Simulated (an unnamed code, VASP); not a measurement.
MgGe2 in VASP and in the unnamed code

INCAR

```
PREC = Accurate
ENCUT = 520
EDIFF = 1E-6
ISMEAR = -1
SIGMA = 0.05
LREAL = False
LASPH = True
NELM = 100
ALGO = Normal
ISIF = 2
LWAVE = False
LCHARG = False
GGA = PS
NBANDS = 39
```

KPOINTS

```
Automatic mesh
0
Gamma
  7 7 4
```

The input POSCAR:

```
MgGe2
1.0
    5.5122357700     -1.8222385750      0.0000000000
    5.5307342300      1.8774534250      0.0000000000
   -3.2176250000     -0.0160881250      6.0077740000
Ge Mg
4 2
Direct
    0.5292340000      0.5292340000      0.2936210000
    0.4707660000      0.4707660000      0.7063790000
    0.8803900000      0.8803900000      0.9854400000
    0.1196100000      0.1196100000      0.0145600000
    0.8152860000      0.8152860000      0.3492530000
    0.1847140000      0.1847140000      0.6507470000
```

Contents of input.yaml:

```yaml
crystal:
  lattice:
    - [5.51223577, -1.822238575, 0.0]
    - [5.53073423, 1.877453425, 0.0]
    - [-3.217625, -0.016088125, 6.007774]
  atoms:
    - { symbol: Ge, position: [0.529234, 0.529234, 0.293621] }
    - { symbol: Ge, position: [0.470766, 0.470766, 0.706379] }
    - { symbol: Ge, position: [0.88039, 0.88039, 0.98544] }
    - { symbol: Ge, position: [0.11961, 0.11961, 0.01456] }
    - { symbol: Mg, position: [0.815286, 0.815286, 0.349253] }
    - { symbol: Mg, position: [0.184714, 0.184714, 0.650747] }
hamiltonian:
  xc: pbesol
  pseudopotentials: { kind: paw }
kpoints:
  mp_grid: { grid: [7, 7, 4] }
  band_path:
    path:
      - [[0.0, 0.0, 0.5], [0.0, 0.0, 0.0], [0.0, -0.5, 0.0]]
      - [[0.0, -0.5, 0.5], [0.0, 0.0, 0.0], [0.5, 0.5, -0.5]]
      - [[0.5, 0.5, 0.0], [0.0, 0.0, 0.0], [0.5, 0.0, -0.5]]
      - [[0.5, 0.0, 0.0], [0.0, 0.0, 0.0]]
    npoints: 14
scf:
  occupations: { method: fermi_dirac, width: 0.05 }
  n_extra_bands: 15
output:
  forces: true
  stress: true
  eigenvalues: true
  fatbands: true
  write_density: true
  write_potential: true
  elf: true
  volumetric_format: npy
```

Alike in both runs: functional PBEsol; k mesh 7 × 7 × 4; occupations fermi-dirac, width 0.05 eV; no spin polarisation.

|  | VASP | unnamed code |
| --- | --- | --- |
| version | VASP 6.6.1 | unnamed code |
| potentials or method | VASP PAW PBE potentials, release 64 (Ge_d, Mg) | unnamed-code PAW |
| plane-wave cutoff (eV) | 520 | 420 |
| valence electrons in the cell | 60 | 76 |
| task | single point | band structure |

|  | VASP | unnamed code | unnamed code less VASP |
| --- | --- | --- | --- |
| gap on the k mesh at the Fermi level (eV) | none | none | - |
| pressure (GPa) | -2.9 | -2.8 | +0.06 |
| traceless stress, the component that is largest in VASP (GPa) | -0.36 | -0.35 | +0.010 |
| rms of the force components (eV/Å) | 0.078 | 0.080 | +0.0025 |

VASP's potentials were made for PBE, not for PBEsol. Atom by atom the forces differ by 0.004 eV/Å (rms over components). A gap of «none» marks a metal or a gap that the smearing closes. VASP's potentials hold 60 valence electrons a cell and the unnamed code's 76, so a difference there can come from the potentials and not from the codes.

Cost of the runs:

- unnamed code: 26 s of wall time on 2 threads of an Intel Xeon Platinum 8259CL (Skylake/Cascade Lake), started by `dft run input.yaml --threads 2 --pin off --max-ram 5632MiB --backend cpu --events-out ev --progress --plain --runs-dir out`.

Each run was timed once on a host shared with other jobs, which can slow it. A time includes anything else that the run computed. The unnamed code was a development build. These times show the scale of the cost.
